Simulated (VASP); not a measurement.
A run of VASP 6.6.1 is set up as follows.

Contents of POSCAR:

```
Sr
1.0
    3.8231582707      0.0000000000      0.0000000000
    0.0000000000      3.8231582707      0.0000000000
    0.0000000000      0.0000000000      3.8231582707
Sr
1
Direct
    0.0000000000      0.0000000000      0.0000000000
```

INCAR.step1

```
  PREC = Accurate
  ENCUT = 440
  EDIFF = 1E-5
  ISMEAR = -1
  SIGMA = 0.1
  LREAL = F
  LASPH = T
  NELM = 120
  ALGO = Normal
  ISIF = 2
  LWAVE = T
  NBANDS = 11
  GGA = PE
  GGA_COMPAT = F
```

INCAR.step2

```
  PREC = Accurate
  ENCUT = 440
  EDIFF = 1E-6
  ISMEAR = -1
  SIGMA = 0.1
  LREAL = F
  LASPH = T
  NELM = 120
  ALGO = Normal
  ISIF = 2
  LWAVE = F
  LCHARG = T
  METAGGA = R2SCAN
  LHFCALC = T
  AEXX = 0.25
  LMIXTAU = T
  PRECFOCK = Normal
  LELF = T
  LVHAR = T
  NBANDS = 11
  ISTART = 1
  GGA_COMPAT = F
```

File KPOINTS:

```
regular mesh
0
Gamma
  4 4 4
```

Potentials or basis: VASP PAW PBE potentials, release 64 (Sr_sv).

The run is started by

```sh
$ cat potpaw_PBE.64/Sr_sv/POTCAR > POTCAR
$ cp INCAR.step1 INCAR
$ mpirun -np 1 vasp_std > vasp.out
$ cp INCAR.step2 INCAR
$ mpirun -np 1 vasp_std > vasp.out
```

(1) Estimate the pressure.

(2) Predict the band gap on the k mesh.

Answers

(1) 1.5 GPa.

(2) zero (bands 5 and 6 overlap by 2.19 eV).

Caveat: the k points lie up to 0.41 Å⁻¹ apart, too coarse for converged energies and pressures of a metal; the PAW data sets were made with another functional, which shifts forces and pressure a little.

Time and hardware: the r2SCAN0 single point behind this took 2.1 min (wall time) on one MPI rank of Intel Xeon 8481C. The host was shared with other jobs, which can slow a run.
